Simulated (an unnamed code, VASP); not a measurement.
**WSeS: VASP beside the unnamed code**

Contents of INCAR:

```
SYSTEM = WSeS
PREC = Accurate ; ENCUT = 400
EDIFF = 1E-6 ; ISMEAR = 0
SIGMA = 0.04 ; LREAL = .FALSE.
LASPH = .TRUE. ; NELM = 200
ALGO = Normal ; ISIF = 2
LWAVE = .FALSE. ; LCHARG = .TRUE.
MAGMOM = 0 0 0 0 0 0 0 0 0 ; LORBIT = 11
LSORBIT = .TRUE. ; GGA_COMPAT = .FALSE.
LORBMOM = .TRUE. ; LMAXMIX = 4
LDIPOL = .TRUE. ; IDIPOL = 3
DIPOL = 0.5 0.5 0.422 ; GGA = PS
LVHAR = .TRUE. ; LVACPOTAV = .TRUE.
NBANDS = 39 ; NELMDL = -8
```

File KPOINTS:

```
regular mesh
0
G
  12 12 1
  0 0 0
```

Contents of POSCAR:

```
WSeS
1.0
    3.2057712614      0.0000000000      0.0000000000
   -1.6028856307      2.7762793511      0.0000000000
    0.0000000000      0.0000000000     21.4000000000
S W Se
1 1 1
Direct
    0.6666666667      0.3333333333      0.3469913555
    0.3333333333      0.6666666667      0.4189483816
    0.6666666667      0.3333333333      0.4987769266
```

Input for the unnamed code:

```yaml
crystal:
  lattice:
    - [3.2057712614, 0.0, 0.0]
    - [-1.6028856307, 2.7762793511, 0.0]
    - [0.0, 0.0, 21.4]
  atoms:
    - { symbol: S, position: [0.6666666667, 0.3333333333, 0.3469913555] }
    - { symbol: W, position: [0.3333333333, 0.6666666667, 0.4189483816] }
    - { symbol: Se, position: [0.6666666667, 0.3333333333, 0.4987769266] }
basis:
  ecutwfc: 420
kpoints:
  mp_grid: { grid: [12, 12, 1] }
hamiltonian:
  xc: pbesol
scf:
  occupations: { method: gaussian, width: 0.04 }
  n_extra_bands: 14
  max_iter: 160
output:
  forces: true
  eigenvalues: true
  write_density: true
  write_potential: true
  elf: true
  volumetric_format: npy
magnetization:
  noncollinear: true
  spin_orbit: true
efield:
  axis: 3
  dipole_correction: true
```

Alike in both runs: task single point; functional PBEsol; k mesh 12 × 12 × 1; occupations gaussian, width 0.04 eV; non-collinear spin, spin-orbit coupling.

|  | VASP | unnamed code |
| --- | --- | --- |
| version | VASP 6.6.1 | unnamed code |
| potentials or method | VASP PAW PBE potentials, release 64 (S, W_sv, Se) | plane waves, PAW |
| plane-wave cutoff (eV) | 400 | 420 |
| valence electrons in the cell | 26 | 36 |

VASP gave:

```
rms of the force components (eV/Å) : 0.048
```

Question: Estimate the unnamed code's values.

Answer: rms of the force components (eV/Å): 0.047.

VASP's potentials were made for PBE, not for PBEsol. Atom by atom the forces differ by 0.036 eV/Å (rms over components). VASP's potentials hold 26 valence electrons a cell and the unnamed code's 36, so a difference there can come from the potentials and not from the codes. The unnamed code's warnings: xc potential rough in thin density.

Cost of the runs:

|  | VASP | unnamed code |
| --- | --- | --- |
| wall time | not given | 50 s |
| run on | 1 core | 2 threads |
| processor | virtual AMD Turin | Intel Xeon Platinum 8259CL (Skylake/Cascade Lake) |
| launch command | `mpirun -np 1 vasp_ncl > vasp.out` | `dft run input.yaml --threads 2 --pin off --max-ram 5120MiB --backend cpu --events-out ev --progress --plain --runs-dir out` |

Each time is that of a single run on a shared host, so it is rough. A run may also have computed things that aren't shown. The unnamed code was a development build. These times show the scale of the cost.
